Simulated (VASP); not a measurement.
# MoS2 (R3m) in VASP: single point with PBE+D3(BJ)

Aim: the single point of MoS2 with PBE+D3(BJ).

Everything below comes from runs of VASP 6.6.1. Logs are shortened: lines on timing, memory, paths and dates and some standing lists are left out, and cuts for length are marked.

## Step 1: The cell of the first run

The structure is trigonal, space group R3m (No. 160). The conventional cell has a = 3.396 Å, b = 3.396 Å, c = 15.503 Å, α = 90.00°, β = 90.00°, γ = 120.00°. Mo (site symmetry 3m) has 6 S at 2.38 Å within 3.1 Å. S (site symmetry 3m) has 3 Mo at 2.38 Å and 4 S at 2.69 to 3.16 Å within 3.2 Å. Within 3.2 Å of S (site symmetry 3m) lie 3 Mo at 2.38 Å and 4 S at 2.69 to 3.16 Å.

## Step 2: Single point, PBE+D3(BJ)

Contents of INCAR:

```
PREC = Accurate
ENCUT = 500
EDIFF = 1E-6
ISMEAR = 1
SIGMA = 0.05
LREAL = F
LASPH = T
NELM = 120
ALGO = Normal
ISIF = 2
LWAVE = F
LCHARG = F
GGA = PE
IVDW = 12
NBANDS = 20
GGA_COMPAT = F
```

Contents of KPOINTS:

```
regular mesh
0
Gamma
  12 12 12
```

Contents of POSCAR:

```
MoS2
1.0
    1.6982055451      0.9804594286      5.1676571923
   -1.6982055451      0.9804594286      5.1676571923
    0.0000000000     -1.9609188573      5.1676571923
Mo S
1 2
Direct
    0.0000172715      0.0000172715      0.0000172715
    0.7535591261      0.7535591261      0.7535591261
    0.5797236023      0.5797236023      0.5797236023
```

Potentials or basis: VASP PAW PBE potentials, release 64 (Mo_sv, S).

Launch:

```
> cat potpaw_PBE.64/Mo_sv/POTCAR potpaw_PBE.64/S/POTCAR > POTCAR
> mpirun -np 1 vasp_std > vasp.out
```

OUTCAR:

```text
PREC = Accurate
   ENCUT = 500
   EDIFF = 1E-6
   ISMEAR = 1
   LREAL = F
   LASPH = T
   NELM = 120
   ISIF = 2
   GGA = PE
   IVDW = 12
 IVDW          = 12

 ion  position               nearest neighbor table
   1  0.000  0.000  0.000-   2 2.38   2 2.38   2 2.38   3 2.38   3 2.38   3 2.38
   2  0.754  0.754  0.754-   1 2.38   1 2.38   1 2.38   3 2.69
   3  0.580  0.580  0.580-   1 2.38   1 2.38   1 2.38   2 2.69

  LATTYP: Found a trigonal (rhomboedric) cell.
 ALAT       =     5.5271949144
 COS(alpha) =     0.8112004544

  Lattice vectors:

 A1 = (   1.6982055451,   0.9804594286,   5.1676571923)
 A2 = (  -1.6982055451,   0.9804594286,   5.1676571923)
 A3 = (   0.0000000000,  -1.9609188573,   5.1676571923)

Analysis of symmetry for initial positions (statically):
=====================================================================
 Subroutine PRICEL returns:
 Original cell was already a primitive cell.

 Routine SETGRP: Setting up the symmetry group for a
 trigonal (rhombohedral) supercell.

 Subroutine GETGRP returns: Found  6 space group operations
 (whereof  6 operations were pure point group operations)
 out of a pool of 12 trial point group operations.

The static configuration has the point symmetry C_3v.

Analysis of symmetry for dynamics (positions and initial velocities):
=====================================================================
 Subroutine PRICEL returns:
 Original cell was already a primitive cell.

 Routine SETGRP: Setting up the symmetry group for a
 trigonal (rhombohedral) supercell.

 Subroutine GETGRP returns: Found  6 space group operations
 (whereof  6 operations were pure point group operations)
 out of a pool of 12 trial point group operations.

The dynamic configuration has the point symmetry C_3v.

 Subroutine INISYM returns: Found  6 space group operations
 (whereof  6 operations are pure point group operations),
 and found     1 'primitive' translations

----------------------------------------------------------------------------------------

                                     Primitive cell

  volume of cell :      51.6256

  direct lattice vectors                    reciprocal lattice vectors
     1.698205545  0.980459429  5.167657192     0.294428434  0.169988336  0.064503763
[... 83 lines left out ...]
   LNONCOLLINEAR =      F non collinear calculations
   LSORBIT =      F    spin-orbit coupling
   LASPH  =      T    aspherical Exc in radial PAW
   ENCUT  =  500.0 eV  36.75 Ry    6.06 a.u.  10.08 10.08 10.08*2*pi/ulx,y,z
   NELM   =    120;   NELMIN=  2; NELMDL= -5     # of ELM steps
   EDIFF  = 0.1E-05   stopping-criterion for ELM
   LREAL  =      F    real-space projection
   EDIFFG = 0.1E-04   stopping-criterion for IOM
   NSW    =      0    number of steps for IOM
   IBRION =     -1    ionic relax: 0-MD 1-quasi-New 2-CG
   NFREE  =      0    steps in history (QN), initial steepest desc. (CG)
   ISIF   =      2    stress and relaxation
   ISYM   =      2    0-nonsym 1-usesym 2-fastsym
   POTIM  = 0.5000    time-step for ionic-motion
   TEBEG  =    0.0;   TEEND  =   0.0 temperature during run
   PSTRESS=    0.0 pullay stress
   NELECT =      26.0000    total number of electrons
   NUPDOWN=      -1.0000    fix difference up-down
   EMIN   =  10.00;   EMAX   =-10.00  energy-range for DOS
   EFERMI =   0.00;   METHOD = LEGACY
   ISMEAR =     1;   SIGMA  =   0.05  broadening in eV -4-tet -1-fermi 0-gaus
   EFERMI_NEDOS =   21; number of points for ismear=-14 and -15
   IALGO  =     38    algorithm
   IMIX   =      4    mixing-type and parameters
     AMIX     =   0.40;   BMIX     =  1.00
     AMIX_MAG =   1.60;   BMIX_MAG =  1.00
  volume/ion in A,a.u.               =      17.21       116.13
  Fermi-wavevector in a.u.,A,eV,Ry     =   1.302500  2.461368 23.082362  1.696506
  Thomas-Fermi vector in A             =   2.433564
   LORBIT       =      0    0 simple, 1 ext, 2 COOP (PROOUT), +10 PAW based schemes
   GGA     = PE    functional components
   LHFCALC =     F    Hartree Fock is set to
   AEXX    =    0.0000 exact exchange contribution
   IVDW    =    12    specifies the selected vdW correction
   LEPSILON=     F    determine dielectric tensor
   LRPA    =     F    only Hartree local field effects (RPA)
 non-spin polarized calculation
 Methfessel and Paxton  Order N= 1 SIGMA  =   0.05
  energy-cutoff  :      500.00
  volume of cell :       51.63
 maximum number of plane-waves:      1326
   NGX = 21   NGY = 21   NGZ = 21

 number of electron      25.9999998 magnetization

 Free energy of the ion-electron system (eV)
  ---------------------------------------------------
  ext. energy  EPLUGINS =         0.00000000
  ---------------------------------------------------
  free energy    TOTEN  =       -20.90555382 eV

  energy without entropy =      -20.90472663  energy(sigma->0) =      -20.90527809

 E-fermi :   8.2156     XC(G=0): -11.0787

 val. band max:        8.2092341044   @ k =  -0.2500   0.5000   0.0833
 cond. band min:       8.2206589395   @ k =  -0.1667   0.4167   0.1667
 fundamental gap:      0.0114248351
 Fermi energy:         8.2155600010

 k-point     1 :       0.0000    0.0000    0.0000
  band No.  band energies     occupation
      1     -53.4398      2.00000
      2     -27.5557      2.00000
      3     -27.5557      2.00000
      4     -27.4636      2.00000
      5      -7.2582      2.00000
      6      -4.2278      2.00000
[... 541 lines left out ...]
     19      15.8372      0.00000
     20      17.1763      0.00000

 [... further k-points ...]

------------------------ aborting loop because EDIFF is reached ----------------------------------------

 Edisp (eV)   -1.32488

 E8    (eV) :    -0.5354

  FORCE on cell =-STRESS in cart. coord.  units (eV):
  Direction    XX          YY          ZZ          XY          YZ          ZX
  --------------------------------------------------------------------------------------
  -------------------------------------------------------------------------------------
  Total      -2.75694    -2.75694     7.79514     0.00000    -0.00000     0.00000
  in kB     -85.56050   -85.56050   241.91868     0.00000    -0.00000     0.00000
  external pressure =       23.60 kB  Pullay stress =        0.00 kB

 VOLUME and BASIS-vectors are now :
 -----------------------------------------------------------------------------
  energy-cutoff  :      500.00
  volume of cell :       51.63
      direct lattice vectors                 reciprocal lattice vectors
     1.698205545  0.980459429  5.167657192     0.294428434  0.169988336  0.064503763
    -1.698205545  0.980459429  5.167657192    -0.294428434  0.169988336  0.064503763
     0.000000000 -1.960918857  5.167657192     0.000000000 -0.339976672  0.064503763

 POSITION                                       TOTAL-FORCE (eV/Angst)
 -----------------------------------------------------------------------------------
      0.00000     -0.00000      0.00027         0.000000     -0.000000      0.128456
      0.00000     -0.00000     11.68241         0.000000     -0.000000      2.199127
      0.00000     -0.00000      8.98744         0.000000      0.000000     -2.327583
 -----------------------------------------------------------------------------------
    total drift:                               -0.000000     -0.000000      0.000039

  FREE ENERGIE OF THE ION-ELECTRON SYSTEM (eV)
  ---------------------------------------------------
  free  energy   TOTEN  =       -22.2304330902 eV

  energy  without entropy=      -22.2296059080  energy(sigma->0) =      -22.23015736
```

OSZICAR:

```text
N       E                     dE             d eps       ncg     rms          rms(c)
DAV:   1     0.175843998025E+03    0.17584E+03   -0.13200E+04  7600   0.120E+03
DAV:   2    -0.152887868263E+02   -0.19113E+03   -0.18613E+03  9172   0.311E+02
DAV:   3    -0.223726800501E+02   -0.70839E+01   -0.70039E+01  9332   0.558E+01
DAV:   4    -0.224505386920E+02   -0.77859E-01   -0.77786E-01  9204   0.626E+00
DAV:   5    -0.224516448416E+02   -0.11061E-02   -0.11060E-02  9580   0.719E-01    0.244E+01
DAV:   6    -0.213432234262E+02    0.11084E+01   -0.13583E+01  7996   0.209E+01    0.973E+00
DAV:   7    -0.210033080959E+02    0.33992E+00   -0.46904E+00  7816   0.123E+01    0.673E+00
DAV:   8    -0.209051576256E+02    0.98150E-01   -0.53160E-01  8660   0.436E+00    0.161E+00
DAV:   9    -0.209061844158E+02   -0.10268E-02   -0.14163E-02  8904   0.821E-01    0.528E-01
DAV:  10    -0.209056029093E+02    0.58151E-03   -0.64019E-03  8636   0.485E-01    0.863E-02
DAV:  11    -0.209055630690E+02    0.39840E-04   -0.10717E-03  8764   0.208E-01    0.549E-02
DAV:  12    -0.209055453854E+02    0.17684E-04   -0.14412E-04  8632   0.712E-02    0.150E-02
DAV:  13    -0.209055531825E+02   -0.77971E-05   -0.99072E-06  8484   0.205E-02    0.571E-03
DAV:  14    -0.209055538165E+02   -0.63403E-06   -0.10391E-06  6348   0.589E-03
   1 F= -.22230433E+02 E0= -.22230157E+02  d E =-.827182E-03
```

stdout:

```text
POSCAR found type information on POSCAR MoS
 POSCAR found :  2 types and       3 ions
 scaLAPACK will be used
 LDA part: xc-table for (Slater+PW92), standard interpolation
 POSCAR, INCAR and KPOINTS ok, starting setup
 FFT: planning ... GRIDC
 FFT: planning ... GRID_SOFT
 FFT: planning ... GRID
 WAVECAR not read
 entering main loop
```

Wall time 5.3 min (1 thread of Intel Xeon (Emerald Rapids), shared host); peak memory 0.36 GiB.

Results:

```yaml
Free_energy: -22.2304 eV
Pressure: 2.4 GPa
Largest_force: 2.328 eV/Å
Band_gap_on_the_k_mesh: zero (bands 13 and 14 overlap by 1.21 eV)
Dispersion_energy_per_atom: -0.442 eV
```

Forces in eV/Å, atoms in the order of the input:
```
Mo   0.000  0.000  0.128
S    0.000  0.000  2.199
S    0.000  0.000 -2.328
```

Caveat: the stress differs along the axes, from -9 to 24 GPa; forces of over 1 eV/Å act on the atoms, so gaps and moduli don't describe the material at rest.
